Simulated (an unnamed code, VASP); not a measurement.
# Cu2O in VASP and in the unnamed code

```
CELL_PARAMETERS angstrom
4.22235 0.00000 0.00000
0.00000 4.22235 0.00000
0.00000 0.00000 4.05346
ATOMIC_POSITIONS crystal
Cu 0.25000 0.25000 0.25000
Cu 0.25000 0.75000 0.75000
Cu 0.75000 0.75000 0.25000
Cu 0.75000 0.25000 0.75000
O 0.00000 0.00000 0.00000
O 0.50000 0.50000 0.50000
```

Change from the starting cell: strain +0.000 along x and y, -0.040 along z, atoms carried along.

Alike in both runs: task single point; functional PBEsol; k mesh 8 × 8 × 8; occupations gaussian, width 0.05 eV; no spin polarisation.

|  | VASP | unnamed code |
| --- | --- | --- |
| version | VASP 6.6.1 | unnamed code |
| potentials or method | VASP PAW PBE potentials, release 64 (Cu_sv_GW, O), cutoff 820 eV | scalar-relativistic, plane waves, PAW |
| valence electrons in the cell | 88 | 88 |

The unnamed code gave:

```
gap on the k mesh at the Fermi level (eV)                     : 0.59
least direct gap on the mesh (eV)                             : 0.59
pressure (GPa)                                                : 5.8
traceless stress, the component that is largest in VASP (GPa) : 0.31
```

Q: What did VASP give for the same quantities?

A: gap on the k mesh at the Fermi level (eV): 0.60; least direct gap on the mesh (eV): 0.60; pressure (GPa): 5.0; traceless stress, the component that is largest in VASP (GPa): 0.31.

VASP's potentials were made for PBE, not for PBEsol. The functional is the same, so the differences come from potentials, cutoffs and numerics.

How long it took:

- unnamed code: 8.6 s of wall time on 2 threads of an Arm Neoverse V1, started by `dft run input.yaml --threads 2 --pin off --max-ram 5120MiB --backend cpu --events-out ev --progress --plain --runs-dir out`.

Each time is that of a single run on a shared host, so it is rough. A run may also have computed things that aren't shown. The unnamed code was a development build.
